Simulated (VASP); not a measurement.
Here is a VASP 6.6.1 calculation.

Contents of INCAR:

```
ALGO     = Normal         # electronic algorithm
EDIFF    = 1E-6           # SCF threshold, eV
EDIFFG   = -0.04          # ionic threshold
ENCUT    = 600            # plane-wave cutoff, eV
GGA      = PE             # functional
IBRION   = 2              # ionic algorithm
ISIF     = 3              # what is computed and relaxed
ISMEAR   = 0              # smearing method
LASPH    = True           # aspherical terms in the spheres
LCHARG   = False          # write CHGCAR
LREAL    = False          # projectors in reciprocal space
LWAVE    = False          # write WAVECAR
NELM     = 100            # most SCF steps
NSW      = 90             # ionic steps
PREC     = Accurate       # precision mode
SIGMA    = 0.1            # smearing width, eV
```

The input KPOINTS:

```
k-points
0
Gamma
  4 4 4
```

File POSCAR:

```
GeAu2
1.0
    0.0000000000      3.8040797025      3.8040797025
    3.8040797025      0.0000000000      3.8040797025
    3.8040797025      3.8040797025      0.0000000000
Ge Au
2 4
Direct
    0.0000000000      0.0000000000      0.0000000000
    0.2500000000      0.2500000000      0.2500000000
    0.6250000000      0.6250000000      0.6250000000
    0.1250000000      0.6250000000      0.6250000000
    0.6250000000      0.6250000000      0.1250000000
    0.6250000000      0.1250000000      0.6250000000
```

Potentials or basis: VASP PAW PBE potentials, release 64 (Ge_d, Au).

The run is started by

```sh
$ cat potpaw_PBE.64/Ge_d/POTCAR potpaw_PBE.64/Au/POTCAR > POTCAR
$ mpirun -np 1 vasp_std > vasp.out
```

Q: Estimate the relaxed cell.

A: a = 5.546 Å, b = 5.546 Å, c = 5.546 Å, α = 60.00°, β = 60.00°, γ = 60.00°.

Q: Estimate the space group after relaxing (to 0.1 Å).

A: Fd-3m (No. 227).

Q: Estimate the relaxed volume.

A: 20.11 Å³/atom.

Final structure:
```
Ge Au
1.0
     0.00000    3.92182    3.92182
     3.92182    0.00000    3.92182
     3.92182    3.92182    0.00000
Ge Au
2 4
Cartesian
  0.0000 0.0000 0.0000
  1.9609 1.9609 1.9609
  4.9023 4.9023 4.9023
  4.9023 2.9414 2.9414
  2.9414 2.9414 4.9023
  2.9414 4.9023 2.9414
```

The PBE cell relaxation behind this (6 atoms in its input) took 1.7 min of wall time on one MPI rank of AMD EPYC 9R45 (Zen 5). The host was shared with other jobs, which can slow a run.
